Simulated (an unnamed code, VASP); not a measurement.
## SiSeS: VASP beside the unnamed code

```xyz
3
Lattice="3.3719 0.0000 0.0000 -1.6860 2.9202 0.0000 0.0000 0.0000 19.7630" Properties=species:S:1:pos:R:3 pbc="T T T"
Si    0.0000    0.0000    9.9576
S     0.0000    1.9468   11.2630
Se    1.6860    0.9734    8.5000
```

Alike in both runs: functional PBE; dispersion D3(BJ); k mesh 9 × 9 × 1; occupations gaussian, width 0.05 eV; no spin polarisation.

The unnamed code relaxed the structure, and its values are those at the end. VASP's run is a single point on that final structure, the one shown.

|  | VASP | unnamed code |
| --- | --- | --- |
| version | VASP 6.6.1 | unnamed code |
| potentials or method | VASP PAW PBE potentials, release 64 (Si, S, Se), cutoff 400 eV | scalar-relativistic, plane waves, PAW |
| valence electrons in the cell | 16 | 26 |

VASP gave:

```
gap on the k mesh at the Fermi level (eV) : 0.72
rms of the force components (eV/Å)        : 0.021
```

What did the unnamed code give for the same quantities?

gap on the k mesh at the Fermi level (eV): 0.72; rms of the force components (eV/Å): 0.008.

VASP's potentials hold 16 valence electrons a cell and the unnamed code's 26, so a difference there can come from the potentials and not from the codes.

Cost of the runs:

|  | VASP | unnamed code |
| --- | --- | --- |
| wall time | not given | 6.3 s |
| run on | 1 core | 1 thread |
| processor | Intel Xeon Platinum 8375C (Ice Lake) | Intel Xeon Platinum 8488C (Sapphire Rapids) |
| launch command | `mpirun -np 1 vasp_std > vasp.out` | `dft run input.yaml --threads 1 --pin off --max-ram 2211MiB --backend cpu --events-out ev --progress --plain --runs-dir out` |

Each run was timed once on a host shared with other jobs, which can slow it. The unnamed code's time covers its whole relaxation, of 2 steps. The unnamed code was a development build. These times show the scale of the cost.
